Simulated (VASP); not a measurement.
# BaTiO3 (Pm-3m) in VASP: settings compared

The runs below take BaTiO3 through single point, with PBE, r2SCAN.

Program: VASP 6.6.1. These are calculated values, not measurements. Logs are shortened: lines on timing, memory, paths and dates and some standing lists are left out, and cuts for length are marked.

## Step 1: The cell of the first run

It takes space group Pm-3m (No. 221, cubic). The conventional cell has a = 3.937 Å, b = 3.937 Å, c = 3.937 Å, α = 90.00°, β = 90.00°, γ = 90.00°. Ba (site symmetry m-3m) has 12 O at 2.78 Å and 8 Ti at 3.41 Å within 3.7 Å. Ti (site symmetry m-3m) has 6 O at 1.97 Å within 2.6 Å. Within 2.6 Å of O (site symmetry 4/mmm) lie 2 Ti at 1.97 Å.

## Step 2: Single point, PBE (12.21 Å³/atom)

INCAR reads:

```
ALGO = Normal ; EDIFF = 1E-6
ENCUT = 600 ; GGA = PE
GGA_COMPAT = F ; ISIF = 2
ISMEAR = 0 ; LASPH = T
LCHARG = F ; LREAL = F
LWAVE = F ; NBANDS = 28
NELM = 120 ; PREC = Accurate
SIGMA = 0.01
```

KPOINTS reads:

```
k-points
0
Gamma
  6 6 6
```

POSCAR reads:

```
BaTiO3
1.0
    3.9372021236      0.0000000000      0.0000000000
    0.0000000000      3.9372021236      0.0000000000
    0.0000000000      0.0000000000      3.9372021236
Ba Ti O
1 1 3
Direct
    0.5000000000      0.5000000000      0.5000000000
    0.0000000000      0.0000000000      0.0000000000
    0.5000000000      0.0000000000      0.0000000000
    0.0000000000      0.5000000000      0.0000000000
    0.0000000000      0.0000000000      0.5000000000
```

Potentials or basis: VASP PAW PBE potentials, release 64 (Ba_sv, Ti_sv, O).

Run with:

```console
> cat potpaw_PBE.64/Ba_sv/POTCAR potpaw_PBE.64/Ti_sv/POTCAR potpaw_PBE.64/O/POTCAR > POTCAR
> mpirun -np 1 vasp_std > vasp.out
```

OUTCAR:

```text
EDIFF = 1E-6
   ENCUT = 600
   GGA = PE
   ISIF = 2
   ISMEAR = 0
   LASPH = T
   LREAL = F
   NELM = 120
   PREC = Accurate

 ion  position               nearest neighbor table
   1  0.500  0.500  0.500-   3 2.78   4 2.78   5 2.78   3 2.78   4 2.78   3 2.78   5 2.78   3 2.78
                             4 2.78   5 2.78   4 2.78   5 2.78   2 3.41   2 3.41   2 3.41   2 3.41
   2  0.000  0.000  0.000-   3 1.97   4 1.97   5 1.97   5 1.97   4 1.97   3 1.97   1 3.41   1 3.41
                             1 3.41   1 3.41   1 3.41   1 3.41   1 3.41   1 3.41
   3  0.500  0.000  0.000-   2 1.97   2 1.97   1 2.78   1 2.78   1 2.78   1 2.78
   4  0.000  0.500  0.000-   2 1.97   2 1.97   1 2.78   1 2.78   1 2.78   1 2.78
   5  0.000  0.000  0.500-   2 1.97   2 1.97   1 2.78   1 2.78   1 2.78   1 2.78

  LATTYP: Found a simple cubic cell.
 ALAT       =     3.9372021236

  Lattice vectors:

 A1 = (   3.9372021236,   0.0000000000,   0.0000000000)
 A2 = (   0.0000000000,   3.9372021236,   0.0000000000)
 A3 = (   0.0000000000,   0.0000000000,   3.9372021236)

Analysis of symmetry for initial positions (statically):
=====================================================================
 Subroutine PRICEL returns:
 Original cell was already a primitive cell.

 Routine SETGRP: Setting up the symmetry group for a
 simple cubic supercell.

 Subroutine GETGRP returns: Found 48 space group operations
 (whereof 48 operations were pure point group operations)
 out of a pool of 48 trial point group operations.

The static configuration has the point symmetry O_h .

Analysis of symmetry for dynamics (positions and initial velocities):
=====================================================================
 Subroutine PRICEL returns:
 Original cell was already a primitive cell.

 Routine SETGRP: Setting up the symmetry group for a
 simple cubic supercell.

 Subroutine GETGRP returns: Found 48 space group operations
 (whereof 48 operations were pure point group operations)
 out of a pool of 48 trial point group operations.

The dynamic configuration has the point symmetry O_h .

 Subroutine INISYM returns: Found 48 space group operations
 (whereof 48 operations are pure point group operations),
 and found     1 'primitive' translations

----------------------------------------------------------------------------------------

                                     Primitive cell

  volume of cell :      61.0328

  direct lattice vectors                    reciprocal lattice vectors
     3.937202124  0.000000000  0.000000000     0.253987468  0.000000000  0.000000000
     0.000000000  3.937202124  0.000000000     0.000000000  0.253987468  0.000000000
     0.000000000  0.000000000  3.937202124     0.000000000  0.000000000  0.253987468

  length of vectors
     3.937202124  3.937202124  3.937202124     0.253987468  0.253987468  0.253987468

  position of ions in fractional coordinates (direct lattice)
     0.500000000  0.500000000  0.500000000
     0.000000000  0.000000000  0.000000000
     0.500000000  0.000000000  0.000000000
     0.000000000  0.500000000  0.000000000
     0.000000000  0.000000000  0.500000000

  ion indices of the primitive-cell ions
   primitive index   ion index
                 1           1
                 2           2
                 3           3
                 4           4
                 5           5

----------------------------------------------------------------------------------------

 KPOINTS: k-points

Automatic generation of k-mesh.
 Grid dimensions read from file:
 generate k-points for:    6    6    6

 Generating k-lattice:

  Cartesian coordinates                     Fractional coordinates (reciprocal lattice)
     0.042331245  0.000000000  0.000000000     0.166666667  0.000000000  0.000000000
     0.000000000  0.042331245  0.000000000     0.000000000  0.166666667  0.000000000
     0.000000000  0.000000000  0.042331245     0.000000000  0.000000000  0.166666667

  Length of vectors
     0.042331245  0.042331245  0.042331245

  Shift w.r.t. Gamma in fractional coordinates (k-lattice)
     0.000000000  0.000000000  0.000000000

 Subroutine IBZKPT returns following result:
 ===========================================

 Found     20 irreducible k-points:

 Following reciprocal coordinates:
            Coordinates               Weight
  0.000000  0.000000  0.000000      1.000000
  0.166667  0.000000  0.000000      6.000000
  0.333333  0.000000  0.000000      6.000000
  0.500000  0.000000  0.000000      3.000000
  0.166667  0.166667  0.000000     12.000000
  0.333333  0.166667  0.000000     24.000000
[... 12 lines left out ...]
  0.500000  0.500000  0.333333      6.000000
  0.500000  0.500000  0.500000      1.000000
   k-points           NKPTS =     20   k-points in BZ     NKDIM =     20   number of bands    NBANDS=     28
   number of dos      NEDOS =    301   number of ions     NIONS =      5
   total plane-waves  NPLWV =  32768
   dimension x,y,z NGX =    32 NGY =   32 NGZ =   32
   dimension x,y,z NGXF=    64 NGYF=   64 NGZF=   64
   ions per type =               1   1   3
   NGX,Y,Z   is equivalent  to a cutoff of  13.51, 13.51, 13.51 a.u.
   NGXF,Y,Z  is equivalent  to a cutoff of  27.02, 27.02, 27.02 a.u.
 SYSTEM =  unknown system
   PREC   = accura    normal or accurate (medium, high low for compatibility)
   ISTART =      0    job   : 0-new  1-cont  2-samecut
   ICHARG =      2    charge: 1-file 2-atom 10-const
   ISPIN  =      1    spin polarized calculation?
   LNONCOLLINEAR =      F non collinear calculations
   LSORBIT =      F    spin-orbit coupling
   LASPH  =      T    aspherical Exc in radial PAW
   ENCUT  =  600.0 eV  44.10 Ry    6.64 a.u.   7.86  7.86  7.86*2*pi/ulx,y,z
   NELM   =    120;   NELMIN=  2; NELMDL= -5     # of ELM steps
   EDIFF  = 0.1E-05   stopping-criterion for ELM
   LREAL  =      F    real-space projection
   EDIFFG = 0.1E-04   stopping-criterion for IOM
   NSW    =      0    number of steps for IOM
   IBRION =     -1    ionic relax: 0-MD 1-quasi-New 2-CG
   NFREE  =      0    steps in history (QN), initial steepest desc. (CG)
   ISIF   =      2    stress and relaxation
   ISYM   =      2    0-nonsym 1-usesym 2-fastsym
   POTIM  = 0.5000    time-step for ionic-motion
   TEBEG  =    0.0;   TEEND  =   0.0 temperature during run
   PSTRESS=    0.0 pullay stress
   NELECT =      40.0000    total number of electrons
   NUPDOWN=      -1.0000    fix difference up-down
   EMIN   =  10.00;   EMAX   =-10.00  energy-range for DOS
   EFERMI =   0.00;   METHOD = LEGACY
   ISMEAR =     0;   SIGMA  =   0.01  broadening in eV -4-tet -1-fermi 0-gaus
   EFERMI_NEDOS =   21; number of points for ismear=-14 and -15
   IALGO  =     38    algorithm
   IMIX   =      4    mixing-type and parameters
     AMIX     =   0.40;   BMIX     =  1.00
     AMIX_MAG =   1.60;   BMIX_MAG =  1.00
  volume/ion in A,a.u.               =      12.21        82.37
  Fermi-wavevector in a.u.,A,eV,Ry     =   1.422025  2.687237 27.513076  2.022154
  Thomas-Fermi vector in A             =   2.542772
   LORBIT       =      0    0 simple, 1 ext, 2 COOP (PROOUT), +10 PAW based schemes
   GGA     = PE    functional components
   LHFCALC =     F    Hartree Fock is set to
   AEXX    =    0.0000 exact exchange contribution
   IVDW    =     0    specifies the selected vdW correction
   LEPSILON=     F    determine dielectric tensor
   LRPA    =     F    only Hartree local field effects (RPA)
 non-spin polarized calculation
 Gauss-broadening in eV      SIGMA  =   0.01
  energy-cutoff  :      600.00
  volume of cell :       61.03
 maximum number of plane-waves:      2054
 NGX is ok and might be reduce to    32

 number of electron      39.9999975 magnetization

 Free energy of the ion-electron system (eV)
  ---------------------------------------------------
  ext. energy  EPLUGINS =         0.00000000
  ---------------------------------------------------
  free energy    TOTEN  =       -39.80406510 eV

  energy without entropy =      -39.80406510  energy(sigma->0) =      -39.80406510

 E-fermi :   4.4306     XC(G=0): -11.5223

 val. band max:        4.2230599449   @ k =   0.5000   0.5000   0.5000
 cond. band min:       6.0641635247   @ k =   0.0000   0.0000   0.0000
 fundamental gap:      1.8411035798
 Fermi energy:         4.4305810531

 k-point     1 :       0.0000    0.0000    0.0000
  band No.  band energies     occupation
      1     -52.2055      2.00000
      2     -28.4457      2.00000
      3     -28.4457      2.00000
      4     -28.4457      2.00000
      5     -20.4852      2.00000
      6     -12.7787      2.00000
[... 20 lines left out ...]
     27       9.3306      0.00000
     28      12.1705      0.00000

 k-point     2 :       0.1667    0.0000    0.0000
  band No.  band energies     occupation
      1     -52.2052      2.00000
      2     -28.4626      2.00000
      3     -28.4450      2.00000
      4     -28.4450      2.00000
      5     -20.4469      2.00000
      6     -12.8183      2.00000
[... 20 lines left out ...]
     27       9.9041      0.00000
     28      12.8419      0.00000

 k-point     3 :       0.3333    0.0000    0.0000
  band No.  band energies     occupation
      1     -52.2045      2.00000
      2     -28.4963      2.00000
      3     -28.4437      2.00000
      4     -28.4437      2.00000
      5     -20.3683      2.00000
      6     -12.9973      2.00000
[... 20 lines left out ...]
     27      11.2501      0.00000
     28      12.7313      0.00000

 k-point     4 :       0.5000    0.0000    0.0000
  band No.  band energies     occupation
      1     -52.2042      2.00000
      2     -28.5129      2.00000
      3     -28.4430      2.00000
      4     -28.4430      2.00000
      5     -20.3279      2.00000
      6     -13.1077      2.00000
[... 454 lines left out ...]
     27      12.2029      0.00000
     28      12.3459      0.00000

 k-point    19 :       0.5000    0.5000    0.3333
  band No.  band energies     occupation
      1     -52.2018      2.00000
      2     -28.5057      2.00000
      3     -28.5057      2.00000
      4     -28.4889      2.00000
      5     -20.1703      2.00000
      6     -11.9880      2.00000
[... 20 lines left out ...]
     27      11.9965      0.00000
     28      12.4423      0.00000

 k-point    20 :       0.5000    0.5000    0.5000
  band No.  band energies     occupation
      1     -52.2015      2.00000
      2     -28.5048      2.00000
      3     -28.5048      2.00000
      4     -28.5048      2.00000
      5     -20.1492      2.00000
      6     -11.8155      2.00000
[... 20 lines left out ...]
     27      12.4425      0.00000
     28      12.4425      0.00000

------------------------ aborting loop because EDIFF is reached ----------------------------------------

  FORCE on cell =-STRESS in cart. coord.  units (eV):
  Direction    XX          YY          ZZ          XY          YZ          ZX
  --------------------------------------------------------------------------------------
  -------------------------------------------------------------------------------------
  Total        5.1618973      5.1618973      5.1618973     -0.0000000     -0.0000000      0.0000000
  in kB      135.5054642    135.5054642    135.5054642     -0.0000000     -0.0000000      0.0000000
  external PRESSURE =     135.5054642 kB  Pullay stress =       0.0000000 kB

 VOLUME and BASIS-vectors are now :
 -----------------------------------------------------------------------------
  energy-cutoff  :      600.00
  volume of cell :       61.03
      direct lattice vectors                 reciprocal lattice vectors
     3.937202124  0.000000000  0.000000000     0.253987468  0.000000000  0.000000000
     0.000000000  3.937202124  0.000000000     0.000000000  0.253987468  0.000000000
     0.000000000  0.000000000  3.937202124     0.000000000  0.000000000  0.253987468

 POSITION                                       TOTAL-FORCE (eV/Angst)
 -----------------------------------------------------------------------------------
      1.96860      1.96860      1.96860         0.000000      0.000000      0.000000
      0.00000      0.00000      0.00000         0.000000      0.000000      0.000000
      1.96860      0.00000      0.00000         0.000000      0.000000      0.000000
      0.00000      1.96860      0.00000         0.000000      0.000000      0.000000
      0.00000      0.00000      1.96860         0.000000      0.000000      0.000000
 -----------------------------------------------------------------------------------
    total drift:                                0.000000      0.000000     -0.000000

  FREE ENERGIE OF THE ION-ELECTRON SYSTEM (eV)
  ---------------------------------------------------
  free  energy   TOTEN  =       -39.8040650966 eV

  energy  without entropy=      -39.8040650966  energy(sigma->0) =      -39.80406510
```

It took 25 s on 1 thread of Intel Xeon (Emerald Rapids), shared host; peak memory 0.2 GiB.

Results:

| Item | Value |
| --- | --- |
| Free energy | -39.8041 eV |
| Pressure | 13.6 GPa |
| Band gap on the k mesh | 1.84 eV (least direct gap 1.94 eV) |

Caveat: the cell stands under pressure; spin-orbit coupling is left out, which moves the levels of the heavy elements. A k mesh can miss the band edges.

[end of part 1 of 2]
